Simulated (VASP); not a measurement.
# Be2TeSe4 (I4/mmm) in VASP: notebook, part 2 of 3

VASP 6.6.1. The steps go on from the part before.

## (3) Single point, r2SCAN+rVV10

This run uses another cell than the first one, of 23.45 Å³/atom.

Contents of POSCAR:

```
Be2TeSe4
1.0
   -2.6441197402      2.6441197402      5.8707456615
    2.6441197402     -2.6441197402      5.8707456615
    2.6441197402      2.6441197402     -5.8707456615
Be Te Se
2 1 4
Direct
    0.5917019994      0.5917019994      0.0000000000
    0.4082980006      0.4082980006      0.0000000000
    0.0000000000      0.0000000000      0.0000000000
    0.0000000000      0.5000000000      0.5000000000
    0.5000000000      0.0000000000      0.5000000000
    0.7648903968      0.7648903968      0.0000000000
    0.2351096032      0.2351096032      0.0000000000
```

Contents of INCAR.step1:

```
SYSTEM = Be2TeSe4
PREC = Accurate
ENCUT = 660
ISMEAR = -1
SIGMA = 0.03
LREAL = .FALSE.
LASPH = .TRUE.
NELM = 120
NBANDS = 26
GGA = PE
ALGO = Normal
EDIFF = 1E-5
LWAVE = .TRUE.
LCHARG = .FALSE.
GGA_COMPAT = .FALSE.
```

Contents of INCAR.step2:

```
SYSTEM = Be2TeSe4
PREC = Accurate
ENCUT = 660
EDIFF = 1E-6
ISMEAR = -1
SIGMA = 0.03
LREAL = .FALSE.
LASPH = .TRUE.
NELM = 120
ALGO = Normal
ISIF = 2
LWAVE = .FALSE.
LCHARG = .FALSE.
METAGGA = R2SCAN
LMIXTAU = .TRUE.
LUSE_VDW = .TRUE.
IVDW_NL = 2
BPARAM = 11.95
CPARAM = 0.0093
NBANDS = 26
ISTART = 1
GGA_COMPAT = .FALSE.
```

Contents of KPOINTS:

```
regular mesh
0
G
  6 6 6
  0 0 0
```

Potentials or basis: VASP PAW PBE potentials, release 64 (Be, Te, Se).

On the command line:

```console
> cat potpaw_PBE.64/Be/POTCAR potpaw_PBE.64/Te/POTCAR potpaw_PBE.64/Se/POTCAR > POTCAR
> cp INCAR.step1 INCAR
> mpirun -np 1 vasp_std > vasp.out
> cp INCAR.step2 INCAR
> mpirun -np 1 vasp_std > vasp.out
```

OUTCAR:

```text
SYSTEM = Be2TeSe4
   PREC = Accurate
   ENCUT = 660
   EDIFF = 1E-6
   ISMEAR = -1
   LREAL = .FALSE.
   LASPH = .TRUE.
   NELM = 120
   ISIF = 2
   METAGGA = R2SCAN
   IVDW_NL = 2
   BPARAM = 11.95
   ISTART = 1

 ion  position               nearest neighbor table
   1  0.592  0.592  0.000-   6 2.03   2 2.15
   2  0.408  0.408  0.000-   7 2.03   1 2.15
   3  0.000  0.000  0.000-   4 2.64   5 2.64   4 2.64   5 2.64   6 2.76   7 2.76
   4  0.000  0.500  0.500-   3 2.64   3 2.64
   5  0.500  0.000  0.500-   3 2.64   3 2.64
   6  0.765  0.765  0.000-   1 2.03   3 2.76
   7  0.235  0.235  0.000-   2 2.03   3 2.76

  LATTYP: Found a body centered tetragonal cell.
 ALAT       =     5.2882394804
 C/A-ratio  =     2.2203024970

  Lattice vectors:

 A1 = (  -2.6441197402,   2.6441197402,   5.8707456615)
 A2 = (   2.6441197402,  -2.6441197402,   5.8707456615)
 A3 = (   2.6441197402,   2.6441197402,  -5.8707456615)

Analysis of symmetry for initial positions (statically):
=====================================================================
 Subroutine PRICEL returns:
 Original cell was already a primitive cell.

 Routine SETGRP: Setting up the symmetry group for a
 body centered tetragonal supercell.

 Subroutine GETGRP returns: Found 16 space group operations
 (whereof 16 operations were pure point group operations)
 out of a pool of 16 trial point group operations.

The static configuration has the point symmetry D_4h.

Analysis of symmetry for dynamics (positions and initial velocities):
=====================================================================
 Subroutine PRICEL returns:
 Original cell was already a primitive cell.

 Routine SETGRP: Setting up the symmetry group for a
 body centered tetragonal supercell.

 Subroutine GETGRP returns: Found 16 space group operations
 (whereof 16 operations were pure point group operations)
 out of a pool of 16 trial point group operations.

The dynamic configuration has the point symmetry D_4h.

 Subroutine INISYM returns: Found 16 space group operations
 (whereof 16 operations are pure point group operations),
 and found     1 'primitive' translations

----------------------------------------------------------------------------------------

                                     Primitive cell

  volume of cell :     164.1782

  direct lattice vectors                    reciprocal lattice vectors
    -2.644119740  2.644119740  5.870745661     0.000000000  0.189098849  0.085168057
     2.644119740 -2.644119740  5.870745661     0.189098849  0.000000000  0.085168057
     2.644119740  2.644119740 -5.870745661     0.189098849  0.189098849  0.000000000

  length of vectors
     6.960487987  6.960487987  6.960487987     0.207393280  0.207393280  0.267426157

  position of ions in fractional coordinates (direct lattice)
     0.591701999  0.591701999  0.000000000
     0.408298001  0.408298001  0.000000000
     0.000000000  0.000000000  0.000000000
     0.000000000  0.500000000  0.500000000
     0.500000000  0.000000000  0.500000000
     0.764890397  0.764890397  0.000000000
     0.235109603  0.235109603  0.000000000

  ion indices of the primitive-cell ions
   primitive index   ion index
[... 37 lines left out ...]
  0.166667  0.000000 -0.000000      8.000000
  0.333333  0.000000 -0.000000      8.000000
  0.500000  0.000000  0.000000      4.000000
  0.166667  0.166667 -0.000000      8.000000
  0.333333  0.166667  0.000000     16.000000
[... 16 lines left out ...]
 -0.333333 -0.333333  0.166667      8.000000
 -0.166667 -0.333333  0.166667      8.000000
 [... further k-points ...]
   k-points           NKPTS =     30   k-points in BZ     NKDIM =     30   number of bands    NBANDS=     26
   number of dos      NEDOS =    301   number of ions     NIONS =      7
   total plane-waves  NPLWV = 216000
   dimension x,y,z NGX =    60 NGY =   60 NGZ =   60
   dimension x,y,z NGXF=   120 NGYF=  120 NGZF=  120
   ions per type =               2   1   4
   NGX,Y,Z   is equivalent  to a cutoff of  14.33, 14.33, 14.33 a.u.
   NGXF,Y,Z  is equivalent  to a cutoff of  28.66, 28.66, 28.66 a.u.
 SYSTEM =  Be2TeSe4
   PREC   = accura    normal or accurate (medium, high low for compatibility)
   ISTART =      1    job   : 0-new  1-cont  2-samecut
   ICHARG =      0    charge: 1-file 2-atom 10-const
   ISPIN  =      1    spin polarized calculation?
   LNONCOLLINEAR =      F non collinear calculations
   LSORBIT =      F    spin-orbit coupling
   LASPH  =      T    aspherical Exc in radial PAW
   ENCUT  =  660.0 eV  48.51 Ry    6.96 a.u.  14.58 14.58 14.58*2*pi/ulx,y,z
   NELM   =    120;   NELMIN=  2; NELMDL=  0     # of ELM steps
   EDIFF  = 0.1E-05   stopping-criterion for ELM
   LREAL  =      F    real-space projection
   EDIFFG = 0.1E-04   stopping-criterion for IOM
   NSW    =      0    number of steps for IOM
   IBRION =     -1    ionic relax: 0-MD 1-quasi-New 2-CG
   NFREE  =      0    steps in history (QN), initial steepest desc. (CG)
   ISIF   =      2    stress and relaxation
   ISYM   =      2    0-nonsym 1-usesym 2-fastsym
   POTIM  = 0.5000    time-step for ionic-motion
   TEBEG  =    0.0;   TEEND  =   0.0 temperature during run
   PSTRESS=    0.0 pullay stress
   NELECT =      34.0000    total number of electrons
   NUPDOWN=      -1.0000    fix difference up-down
   EMIN   =  10.00;   EMAX   =-10.00  energy-range for DOS
   EFERMI =   0.00;   METHOD = LEGACY
   ISMEAR =    -1;   SIGMA  =   0.03  broadening in eV -4-tet -1-fermi 0-gaus
   EFERMI_NEDOS =   21; number of points for ismear=-14 and -15
   IALGO  =     38    algorithm
   IMIX   =      4    mixing-type and parameters
     AMIX     =   0.40;   BMIX     =  1.00
     AMIX_MAG =   1.60;   BMIX_MAG =  1.00
  volume/ion in A,a.u.               =      23.45       158.28
  Fermi-wavevector in a.u.,A,eV,Ry     =   0.968566  1.830325 12.763904  0.938120
  Thomas-Fermi vector in A             =   2.098546
   LORBIT       =      0    0 simple, 1 ext, 2 COOP (PROOUT), +10 PAW based schemes
   METAGGA = R2SCAN    functional components
   LHFCALC =     F    Hartree Fock is set to
   AEXX    =    0.0000 exact exchange contribution
   IVDW_NL    =     2    kernel type
   BPARAM     =11.9500
   IVDW    =     0    specifies the selected vdW correction
   LEPSILON=     F    determine dielectric tensor
   LRPA    =     F    only Hartree local field effects (RPA)
 non-spin polarized calculation
  energy-cutoff  :      660.00
  volume of cell :      164.18
 maximum number of plane-waves:      6348
 NGX is ok and might be reduce to    60

 number of electron      34.0000000 magnetization

 Free energy of the ion-electron system (eV)
  ---------------------------------------------------
  ext. energy  EPLUGINS =         0.00000000
  ---------------------------------------------------
  free energy    TOTEN  =       -88.12110118 eV

  energy without entropy =      -88.10449156  energy(sigma->0) =      -88.11279637

 E-fermi :   3.0572     XC(G=0):  -9.4776

 val. band max:        3.0521928441   @ k =  -0.3333   0.3333   0.0000
 cond. band min:       3.0843847604   @ k =   0.1667   0.1667   0.1667
 fundamental gap:      0.0321919163
 Fermi energy:         3.0571979446

 k-point     1 :       0.0000    0.0000    0.0000
  band No.  band energies     occupation
      1     -12.7882      2.00000
      2      -9.9495      2.00000
      3      -9.5851      2.00000
      4      -9.2990      2.00000
      5      -6.9297      2.00000
      6      -4.0070      2.00000
[... 685 lines left out ...]
     25       9.2310      0.00000
     26       9.9969      0.00000

 [... further k-points ...]

------------------------ aborting loop because EDIFF is reached ----------------------------------------

  FORCE on cell =-STRESS in cart. coord.  units (eV):
  Direction    XX          YY          ZZ          XY          YZ          ZX
  --------------------------------------------------------------------------------------
  -------------------------------------------------------------------------------------
  Total        0.1105063      0.1105063     -0.0385910      0.0000000      0.0000000      0.0000000
  in kB        1.0784054      1.0784054     -0.3766007      0.0000000      0.0000000      0.0000000
  external PRESSURE =       0.5934034 kB  Pullay stress =       0.0000000 kB

 VOLUME and BASIS-vectors are now :
 -----------------------------------------------------------------------------
  energy-cutoff  :      660.00
  volume of cell :      164.18
      direct lattice vectors                 reciprocal lattice vectors
    -2.644119740  2.644119740  5.870745661     0.000000000  0.189098849  0.085168057
     2.644119740 -2.644119740  5.870745661     0.189098849  0.000000000  0.085168057
     2.644119740  2.644119740 -5.870745661     0.189098849  0.189098849  0.000000000

 POSITION                                       TOTAL-FORCE (eV/Angst)
 -----------------------------------------------------------------------------------
      0.00000      0.00000      6.94746        -0.000000     -0.000000     -0.004302
      0.00000      0.00000      4.79403        -0.000000     -0.000000      0.004302
      0.00000      0.00000      0.00000        -0.000000     -0.000000     -0.000000
      2.64412      0.00000      0.00000        -0.000000     -0.000000     -0.000000
      0.00000      2.64412      0.00000        -0.000000     -0.000000     -0.000000
      0.00000      0.00000      8.98095         0.000000      0.000000     -0.026900
      0.00000      0.00000      2.76054         0.000000      0.000000      0.026900
 -----------------------------------------------------------------------------------
    total drift:                               -0.000000     -0.000000      0.000000

  FREE ENERGIE OF THE ION-ELECTRON SYSTEM (eV)
  ---------------------------------------------------
  free  energy   TOTEN  =       -88.1211011798 eV

  energy  without entropy=      -88.1044915615  energy(sigma->0) =      -88.11279637
```

Wall time 34 min (1 thread of Oxide Virtual Turin-like, shared host); peak memory 1.4 GiB.

Results:

```
Free energy            : -88.1211 eV
Pressure               : 0.1 GPa
Largest force          : 0.027 eV/Å
Band gap on the k mesh : zero (bands 17 and 18 overlap by 0.67 eV)
```

Forces on the atoms (eV/Å):
```
Be   0.000  0.000 -0.004
Be   0.000  0.000  0.004
Te   0.000  0.000  0.000
Se   0.000  0.000  0.000
Se   0.000  0.000  0.000
Se   0.000  0.000 -0.027
Se   0.000  0.000  0.027
```

Stress tensor (GPa, compression positive):
```
 0.11  0.00  0.00
 0.00  0.11  0.00
 0.00  0.00 -0.04
```

Caveat: semilocal functionals underestimate gaps, and a narrow one can read as zero; the PAW data sets were made with another functional, which shifts forces and pressure a little; spin-orbit coupling is left out, which moves the levels of the heavy elements.

(Continued in part 3 of 3.)

The gap in the log of VASP goes by the Fermi energy; the results here count the filled bands.